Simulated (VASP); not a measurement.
Here is a VASP 6.6.1 calculation.

INCAR

```
SYSTEM = P
PREC = Accurate
ENCUT = 520
EDIFF = 1E-7
ISMEAR = -1
SIGMA = 0.1
LREAL = .False.
LASPH = .True.
NELM = 80
ALGO = Normal
ISIF = 2
LWAVE = .False.
LCHARG = .True.
GGA = RP
LELF = .True.
LVHAR = .True.
ISYM = 0
NBANDS = 12
```

Contents of KPOINTS:

```
regular mesh
0
Gamma
  13 13 9
  0 0 0
```

POSCAR

```
P
1.0
   -4.5655020081      4.9322653388      1.3064689824
    4.9322653388     -4.5655020081      1.3064689824
    2.2728600954      2.2728600954     -0.6347412706
P
2
Direct
    0.9314846020      0.0685153980      0.0000000000
    0.8185153980      0.1814846020      0.5000000000
```

Potentials or basis: VASP PAW PBE potentials, release 64 (P).

Command:

```console
$ cat potpaw_PBE.64/P/POTCAR > POTCAR
$ mpirun -np 1 vasp_std > vasp.out
```

Task: Estimate the largest force.

Result: 0.093 eV/Å.

Task: What does it give for the band gap on the k mesh?

Result: Zero (bands 5 and 6 overlap by 4.07 eV).

Task: What does it give for the pressure?

Result: -0.3 GPa.

Stress tensor (GPa, compression positive):
```
-0.38  0.00  0.02
 0.00 -0.38  0.02
 0.02  0.02 -0.21
```

Caveat: the PAW data sets were made with another functional, which shifts forces and pressure a little.

Run time: the RPBE single point behind this (2 atoms in its input) took 19 min (wall time) on one MPI rank of Intel Xeon Platinum 8375C (Ice Lake). The host was shared with other jobs, which can slow a run.
